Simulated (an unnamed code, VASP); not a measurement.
## N in VASP and in the unnamed code

```xyz
8
Lattice="5.6440 0.0000 0.0000 0.0000 5.6440 0.0000 0.0000 0.0000 5.6440" Properties=species:S:1:pos:R:3 pbc="T T T"
N     0.3048    0.3048    0.3048
N     2.5172    5.3392    3.1268
N     3.1268    2.5172    5.3392
N     5.3392    3.1268    2.5172
N     5.3392    5.3392    5.3392
N     3.1268    0.3048    2.5172
N     2.5172    3.1268    0.3048
N     0.3048    2.5172    3.1268
```

Alike in both runs: task relaxation of cell and atoms; functional RPBE; k mesh 3 × 3 × 3; occupations fermi-dirac, width 0.05 eV; no spin polarisation.

|  | VASP | unnamed code |
| --- | --- | --- |
| version | VASP 6.6.1 | unnamed code |
| potentials or method | VASP PAW PBE potentials, release 64 (N) | plane waves (420 eV) with PAW, scalar-relativistic |
| plane-wave cutoff (eV) | 600 | 420 |
| valence electrons in the cell | 40 | 40 |

VASP gave:

* gap on the k mesh at the Fermi level, each at its own relaxed structure (eV): 7.50
* relaxed volume (Å³/atom): 28.64
* relaxed length of the cell vector where the two differ most in proportion (Å): 6.119

Estimate the unnamed code's values.

gap on the k mesh at the Fermi level, each at its own relaxed structure (eV): 7.73; relaxed volume (Å³/atom): 31.36; relaxed length of the cell vector where the two differ most in proportion (Å): 6.307.

VASP's potentials were made for PBE, not for RPBE. One of these differences is far larger than is usual between the two programs; its cause wasn't traced. The unnamed code's warnings: xc potential rough in thin density.

Noted on VASP's run: the standard files for N, O and F lose accuracy on very short bonds; the volume moved by over 15 %.

How long it took:

|  | VASP | unnamed code |
| --- | --- | --- |
| wall time | not given | 5.5 s |
| run on | 1 core | 4 threads |
| processor | Intel Xeon 6975P-C (Granite Rapids) | Arm Neoverse V1 |
| launch command | `mpirun -np 1 vasp_std > vasp.out` | `dft run input.yaml --threads 4 --pin off --max-ram 8192MiB --backend cpu --events-out ev --progress --plain --runs-dir out` |

Each time is that of a single run on a shared host, so it is rough. The unnamed code's time covers its whole relaxation, of 13 steps. The unnamed code was a development build. These times show the scale of the cost.
